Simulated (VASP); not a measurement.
The system is HfC5.

```
Hf C
1.0
     4.90343    0.00000    0.00000
    -2.45171    4.24649    0.00000
     0.00000    0.00000    3.92141
Hf C
1 5
Direct
  0.00000 0.00000 0.00000
  0.33333 0.66667 0.00000
  0.66667 0.33333 0.00000
  0.50000 0.00000 0.50000
  0.50000 0.50000 0.50000
  0.00000 0.50000 0.50000
```

The cell was generated, and may not be a known phase.

- Program: VASP 6.6.1
- Task: relaxation of cell and atoms
- Functional: PBE
- Potentials or basis: VASP PAW PBE potentials, release 64 (Hf_pv, C)
- Cutoff: 600 eV
- k mesh: 4 × 4 × 4
- Occupations: gaussian, width 0.2 eV
- Spin: no spin polarisation

At the start: pressure -33.2 GPa; volume 13.61 Å³/atom.

Question: Where does the relaxation end?

Answer: Over 15 steps the energy falls by 1135.5 meV/atom and the volume is 7.84 Å³/atom (-42.4 %); space group P6/mmm (No. 191, to 0.1 Å) before and after.

The path:
| step | energy change (eV) | largest force (eV/Å) | pressure (GPa) | volume (Å³) |
| --- | --- | --- | --- | --- |
| 1 | 0.0000 | 0.0000 | -33.22 | 81.65 |
| 2 | -4.4403 | 0.0000 | -4.38 | 52.64 |
| 3 | -4.4636 | 0.0000 | -0.06 | 51.19 |
| 4 | -4.4621 | 0.0000 | 1.68 | 50.67 |
| 5 | -4.6761 | 0.0000 | 0.54 | 50.42 |
| 6 | -5.4517 | 0.0000 | 0.99 | 49.36 |
| 7 | -6.5495 | 0.0000 | 8.16 | 45.89 |
| 8 | -5.9548 | 0.0000 | -1.15 | 48.44 |
| 9 | -6.7718 | 0.0000 | -0.55 | 47.12 |
| 10 | -6.8100 | 0.0000 | 1.73 | 46.73 |
| 11 | -6.8106 | 0.0000 | 0.98 | 46.85 |
| 12 | -6.8046 | 0.0000 | -3.55 | 47.78 |
| 13 | -6.8119 | 0.0000 | -0.39 | 47.12 |
| 14 | -6.8076 | 0.0000 | 0.95 | 46.90 |
| 15 | -6.8128 | 0.0000 | -0.01 | 47.06 |

Final structure:
```
Hf C
1.0
     4.61112    0.00000    0.00000
    -2.30556    3.99335    0.00000
     0.00000    0.00000    2.55547
Hf C
1 5
Direct
  0.00000 0.00000 0.00000
  0.33333 0.66667 0.00000
  0.66667 0.33333 0.00000
  0.50000 0.00000 0.50000
  0.50000 0.50000 0.50000
  0.00000 0.50000 0.50000
```

Caveat: the k points lie up to 0.61 Å⁻¹ apart in the final cell, too coarse for converged energies and pressures of a metal; the volume moved by over 15 % at a fixed basis, so the end points are rough.

Cost: the PBE cell relaxation behind this (6 atoms in its input) took 5 min of wall time on one MPI rank of Intel Xeon 8481C. Launch command: `mpirun -np 1 vasp_std > vasp.out`. The host was shared, so the time is rough.
